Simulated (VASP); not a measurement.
Input of a VASP 6.6.1 run:

File INCAR:

```
SYSTEM = SnSe
PREC = Accurate
ENCUT = 600
EDIFF = 1E-6
ISMEAR = 0
SIGMA = 0.02
LREAL = .FALSE.
LASPH = .TRUE.
NELM = 60
ALGO = Fast
ISIF = 4
LWAVE = .FALSE.
LCHARG = .FALSE.
GGA = PE
IVDW = 12
IBRION = 2
NSW = 50
EDIFFG = -0.01
KPAR = 4
```

Contents of KPOINTS:

```
Automatic mesh
0
G
  4 8 8
  0 0 0
```

File POSCAR:

```
SnSe
1.0
   11.0266121530      0.0000000000      0.0000000000
    0.0000000000      4.0489201636      0.0000000000
    0.0000000000      0.0000000000      4.1369640880
Sn Se
4 4
Direct
    0.1160390879      0.2500000000      0.0548925657
    0.3839609121      0.7500000000      0.5548925657
    0.6160390879      0.2500000000      0.4451074343
    0.8839609121      0.7500000000      0.9451074343
    0.3597560254      0.2500000000      0.0158508780
    0.1402439746      0.7500000000      0.5158508780
    0.8597560254      0.2500000000      0.4841491220
    0.6402439746      0.7500000000      0.9841491220
```

Potentials or basis: VASP PAW PBE potentials, release 64 (Sn_d, Se).

Command:

```bash
$ cat potpaw_PBE.64/Sn_d/POTCAR potpaw_PBE.64/Se/POTCAR > POTCAR
$ mpirun -np 4 vasp_std > vasp.out
```

Question: Predict the band gap on the k mesh.

Answer: Zero (bands 40 and 41 overlap by 0.05 eV).

Question: Estimate the dispersion energy per atom.

Answer: -0.419 eV.

Forces on the atoms (eV/Å):
```
Sn  -0.001  0.000 -0.002
Sn   0.001  0.000 -0.002
Sn  -0.001  0.000  0.002
Sn   0.001  0.000  0.002
Se  -0.001  0.000 -0.002
Se   0.001  0.000 -0.002
Se  -0.001  0.000  0.002
Se   0.001  0.000  0.002
```

Caveat: semilocal functionals underestimate gaps, and a narrow one can read as zero; spin-orbit coupling is left out, which moves the levels of the heavy elements.

Time and hardware: the PBE+D3(BJ) cell relaxation behind this (8 atoms in its input) took 62 min of wall time on 4 MPI ranks of virtual AMD Turin. The host was shared, so the time is rough.
